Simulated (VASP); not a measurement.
# Cr (P6_3/mmc) in VASP: a series of runs, part 2 of 2

VASP 6.6.1. Earlier steps stand in the parts before.

## 3. Single point, PBE

This run uses another cell than the first one, of 11.93 Å³/atom, 1.087 times its volume.

INCAR reads:

```
ALGO = Normal
EDIFF = 1E-6
ENCUT = 520
GGA = PE
ISIF = 2
ISMEAR = -1
LASPH = True
LCHARG = False
LREAL = False
LWAVE = False
NBANDS = 19
NELM = 80
PREC = Accurate
SIGMA = 0.1
```

KPOINTS reads:

```
k-points
0
Gamma
  17 17 9
```

POSCAR reads:

```
Cr
1.0
    2.4895338786      0.0000000000      0.0000000000
   -1.2447669393      2.1559995824      0.0000000000
    0.0000000000      0.0000000000      4.4445182271
Cr
2
Direct
    0.3333333333      0.6666666667      0.2500000000
    0.6666666667      0.3333333333      0.7500000000
```

Potentials or basis: VASP PAW PBE potentials, release 64 (Cr_pv).

Launch:

```
$ cat potpaw_PBE.64/Cr_pv/POTCAR > POTCAR
$ mpirun -np 1 vasp_std > vasp.out
```

OUTCAR:

```text
EDIFF = 1E-6
   ENCUT = 520
   GGA = PE
   ISIF = 2
   ISMEAR = -1
   LASPH = True
   LREAL = False
   NELM = 80
   PREC = Accurate

 ion  position               nearest neighbor table
   1  0.333  0.667  0.250-   2 2.65   2 2.65   2 2.65   2 2.65   2 2.65   2 2.65
   2  0.667  0.333  0.750-   1 2.65   1 2.65   1 2.65   1 2.65   1 2.65   1 2.65

  LATTYP: Found a hexagonal cell.
 ALAT       =     2.4895338786
 C/A-ratio  =     1.7852812791

  Lattice vectors:

 A1 = (   2.4895338786,   0.0000000000,   0.0000000000)
 A2 = (  -1.2447669393,   2.1559995824,   0.0000000000)
 A3 = (   0.0000000000,   0.0000000000,   4.4445182271)

Analysis of symmetry for initial positions (statically):
=====================================================================
 Subroutine PRICEL returns:
 Original cell was already a primitive cell.

 Routine SETGRP: Setting up the symmetry group for a
 hexagonal supercell.

 Subroutine GETGRP returns: Found 24 space group operations
 (whereof 12 operations were pure point group operations)
 out of a pool of 24 trial point group operations.

The static configuration has the point symmetry D_3d.
 The point group associated with its full space group is D_6h.

Analysis of symmetry for dynamics (positions and initial velocities):
=====================================================================
 Subroutine PRICEL returns:
 Original cell was already a primitive cell.

 Routine SETGRP: Setting up the symmetry group for a
 hexagonal supercell.

 Subroutine GETGRP returns: Found 24 space group operations
 (whereof 12 operations were pure point group operations)
 out of a pool of 24 trial point group operations.

The dynamic configuration has the point symmetry D_3d.
 The point group associated with its full space group is D_6h.

 Subroutine INISYM returns: Found 24 space group operations
 (whereof 12 operations are pure point group operations),
 and found     1 'primitive' translations

----------------------------------------------------------------------------------------

                                     Primitive cell

  volume of cell :      23.8557

  direct lattice vectors                    reciprocal lattice vectors
     2.489533879  0.000000000  0.000000000     0.401681619  0.231910991  0.000000000
    -1.244766939  2.155999582  0.000000000     0.000000000  0.463821982  0.000000000
     0.000000000  0.000000000  4.444518227     0.000000000  0.000000000  0.224996265

  length of vectors
     2.489533879  2.489533879  4.444518227     0.463821982  0.463821982  0.224996265

  position of ions in fractional coordinates (direct lattice)
     0.333333333  0.666666667  0.250000000
     0.666666667  0.333333333  0.750000000

  ion indices of the primitive-cell ions
   primitive index   ion index
                 1           1
                 2           2

----------------------------------------------------------------------------------------

 KPOINTS: k-points

Automatic generation of k-mesh.
 Grid dimensions read from file:
 generate k-points for:   17   17    9

 Generating k-lattice:

  Cartesian coordinates                     Fractional coordinates (reciprocal lattice)
     0.023628331  0.013641823  0.000000000     0.058823529  0.000000000  0.000000000
     0.000000000  0.027283646  0.000000000     0.000000000  0.058823529  0.000000000
     0.000000000  0.000000000  0.024999585     0.000000000  0.000000000  0.111111111

  Length of vectors
     0.027283646  0.027283646  0.024999585

  Shift w.r.t. Gamma in fractional coordinates (k-lattice)
     0.000000000  0.000000000  0.000000000

 Subroutine IBZKPT returns following result:
 ===========================================

 Found    165 irreducible k-points:

 Following reciprocal coordinates:
            Coordinates               Weight
  0.000000  0.000000  0.000000      1.000000
  0.058824 -0.000000  0.000000      6.000000
  0.117647 -0.000000  0.000000      6.000000
  0.176471 -0.000000  0.000000      6.000000
  0.235294 -0.000000  0.000000      6.000000
  0.294118 -0.000000  0.000000      6.000000
[... 16 lines left out ...]
  0.411765  0.117647  0.000000     12.000000
  0.176471  0.176471  0.000000      6.000000
 [... further k-points ...]
   k-points           NKPTS =    165   k-points in BZ     NKDIM =    165   number of bands    NBANDS=     19
   number of dos      NEDOS =    301   number of ions     NIONS =      2
   total plane-waves  NPLWV =  14400
   dimension x,y,z NGX =    20 NGY =   20 NGZ =   36
   dimension x,y,z NGXF=    40 NGYF=   40 NGZF=   72
   ions per type =               2
   NGX,Y,Z   is equivalent  to a cutoff of  13.36, 13.36, 13.47 a.u.
   NGXF,Y,Z  is equivalent  to a cutoff of  26.71, 26.71, 26.93 a.u.
 SYSTEM =  unknown system
   PREC   = accura    normal or accurate (medium, high low for compatibility)
   ISTART =      0    job   : 0-new  1-cont  2-samecut
   ICHARG =      2    charge: 1-file 2-atom 10-const
   ISPIN  =      1    spin polarized calculation?
   LNONCOLLINEAR =      F non collinear calculations
   LSORBIT =      F    spin-orbit coupling
   LASPH  =      T    aspherical Exc in radial PAW
   ENCUT  =  520.0 eV  38.22 Ry    6.18 a.u.   4.63  4.63  8.26*2*pi/ulx,y,z
   NELM   =     80;   NELMIN=  2; NELMDL= -5     # of ELM steps
   EDIFF  = 0.1E-05   stopping-criterion for ELM
   LREAL  =      F    real-space projection
   EDIFFG = 0.1E-04   stopping-criterion for IOM
   NSW    =      0    number of steps for IOM
   IBRION =     -1    ionic relax: 0-MD 1-quasi-New 2-CG
   NFREE  =      0    steps in history (QN), initial steepest desc. (CG)
   ISIF   =      2    stress and relaxation
   ISYM   =      2    0-nonsym 1-usesym 2-fastsym
   POTIM  = 0.5000    time-step for ionic-motion
   TEBEG  =    0.0;   TEEND  =   0.0 temperature during run
   PSTRESS=    0.0 pullay stress
   NELECT =      24.0000    total number of electrons
   NUPDOWN=      -1.0000    fix difference up-down
   EMIN   =  10.00;   EMAX   =-10.00  energy-range for DOS
   EFERMI =   0.00;   METHOD = LEGACY
   ISMEAR =    -1;   SIGMA  =   0.10  broadening in eV -4-tet -1-fermi 0-gaus
   EFERMI_NEDOS =   21; number of points for ismear=-14 and -15
   IALGO  =     38    algorithm
   IMIX   =      4    mixing-type and parameters
     AMIX     =   0.40;   BMIX     =  1.00
     AMIX_MAG =   1.60;   BMIX_MAG =  1.00
  volume/ion in A,a.u.               =      11.93        80.49
  Fermi-wavevector in a.u.,A,eV,Ry     =   1.640394  3.099895 36.611804  2.690892
  Thomas-Fermi vector in A             =   2.731039
   LORBIT       =      0    0 simple, 1 ext, 2 COOP (PROOUT), +10 PAW based schemes
   GGA     = PE    functional components
   LHFCALC =     F    Hartree Fock is set to
   AEXX    =    0.0000 exact exchange contribution
   IVDW    =     0    specifies the selected vdW correction
   LEPSILON=     F    determine dielectric tensor
   LRPA    =     F    only Hartree local field effects (RPA)
 non-spin polarized calculation
  energy-cutoff  :      520.00
  volume of cell :       23.86
 maximum number of plane-waves:       665
 NGX is ok and might be reduce to    20
   NGX =  9   NGY =  9   NGZ = 17

 number of electron      24.0000018 magnetization

 Free energy of the ion-electron system (eV)
  ---------------------------------------------------
  ext. energy  EPLUGINS =         0.00000000
  ---------------------------------------------------
  free energy    TOTEN  =       -18.27646724 eV

  energy without entropy =      -18.17104434  energy(sigma->0) =      -18.22375579

 E-fermi :  10.3660     XC(G=0): -13.4651

 val. band max:       10.3610660572   @ k =   0.1176  -0.0000   0.0000
 cond. band min:      10.3747387616   @ k =   0.4706   0.0588   0.1111
 fundamental gap:      0.0136727044
 Fermi energy:        10.3659757522

 k-point     1 :       0.0000    0.0000    0.0000
  band No.  band energies     occupation
      1     -32.8854      2.00000
      2     -32.2202      2.00000
      3     -32.0683      2.00000
      4     -32.0683      2.00000
      5     -32.0042      2.00000
      6     -32.0042      2.00000
[... 11 lines left out ...]
     18      12.5426      0.00000
     19      17.8074      0.00000
[... 485 lines left out ...]
 k-point    24 :       0.1765    0.1765    0.0000
  band No.  band energies     occupation
      1     -32.6744      2.00000
      2     -32.5579      2.00000
      3     -32.5548      2.00000
      4     -32.2596      2.00000
      5     -32.2454      2.00000
      6     -32.1768      2.00000
[... 11 lines left out ...]
     18      17.5984      0.00000
     19      17.8248      0.00000

 [... further k-points ...]

------------------------ aborting loop because EDIFF is reached ----------------------------------------

  FORCE on cell =-STRESS in cart. coord.  units (eV):
  Direction    XX          YY          ZZ          XY          YZ          ZX
  --------------------------------------------------------------------------------------
  -------------------------------------------------------------------------------------
  Total       -0.0693767     -0.0693767     -0.0477257      0.0000000      0.0000000      0.0000000
  in kB       -4.6594328     -4.6594328     -3.2053182      0.0000000      0.0000000      0.0000000
  external PRESSURE =      -4.1747279 kB  Pullay stress =       0.0000000 kB

 VOLUME and BASIS-vectors are now :
 -----------------------------------------------------------------------------
  energy-cutoff  :      520.00
  volume of cell :       23.86
      direct lattice vectors                 reciprocal lattice vectors
     2.489533879  0.000000000  0.000000000     0.401681619  0.231910991  0.000000000
    -1.244766939  2.155999582  0.000000000     0.000000000  0.463821982  0.000000000
     0.000000000  0.000000000  4.444518227     0.000000000  0.000000000  0.224996265

 POSITION                                       TOTAL-FORCE (eV/Angst)
 -----------------------------------------------------------------------------------
     -0.00000      1.43733      1.11113         0.000000     -0.000000      0.000000
      1.24477      0.71867      3.33339        -0.000000      0.000000      0.000000
 -----------------------------------------------------------------------------------
    total drift:                               -0.000000      0.000000     -0.000000

  FREE ENERGIE OF THE ION-ELECTRON SYSTEM (eV)
  ---------------------------------------------------
  free  energy   TOTEN  =       -18.2764672437 eV

  energy  without entropy=      -18.1710443360  energy(sigma->0) =      -18.22375579
```

Run time: 37 s. Hardware: 1 thread of Intel Xeon Platinum 8559C (Emerald Rapids), shared host; peak memory 0.18 GiB.

Results:

| Quantity | Value |
| --- | --- |
| Free energy | -18.2765 eV |
| Pressure | -0.4 GPa |
| Band gap on the k mesh | zero (band 12 reaches 11.22 eV, above the bottom of band 13 at 10.07 eV) |

Levels at points of the mesh, in eV from the Fermi level:
```csv
k point,band 8,band 9,band 10,band 11,band 12,band 13,band 14,band 15,band 16,band 17
"(0.00, 0.00, 0.00)",-4.05,-1.19,-0.35,-0.35,-0.23,-0.02,-0.02,1.06,1.06,2.18
```

Caveat: the run has no spin polarisation.

## 4. Single point, PBE

This run uses another cell than the first one, of 11.93 Å³/atom, 1.087 times its volume.

INCAR reads:

```
SYSTEM = Cr
  ALGO = Normal
  EDIFF = 1E-6
  ENCUT = 520
  GGA = PE
  ISIF = 2
  ISMEAR = -1
  LASPH = .True.
  LCHARG = .True.
  LELF = .True.
  LREAL = .False.
  LVHAR = .True.
  LWAVE = .False.
  NBANDS = 19
  NELM = 60
  PREC = Accurate
  SIGMA = 0.1
```

KPOINTS reads:

```
k-points
0
Gamma
  17 17 9
  0 0 0
```

POSCAR is that of step 3.

Launch:

```
$ cat potpaw_PBE.64/Cr_pv/POTCAR > POTCAR
$ mpirun -np 1 vasp_std > vasp.out
```

Wall time 42 s (1 thread of Intel Xeon Platinum 8559C (Emerald Rapids), shared host); peak memory 0.18 GiB.

It converged, with:

```
Free energy            : -18.2765 eV
Pressure               : -0.4 GPa
Band gap on the k mesh : zero (band 12 reaches 11.22 eV, above the bottom of band 13 at 10.07 eV)
```

Stress tensor (GPa, compression positive):
```
-0.47  0.00  0.00
 0.00 -0.47  0.00
 0.00  0.00 -0.32
```

Levels at points of the mesh, in eV from the Fermi level:
```
           k point  band 10  band 11  band 12  band 13  band 14  band 15
(0.00, 0.00, 0.00)    -0.35    -0.35    -0.23    -0.02    -0.02     1.06
```

Caveat: the run has no spin polarisation. Spin polarisation is off, so any magnetic state and its effect on volume and gap are missing.
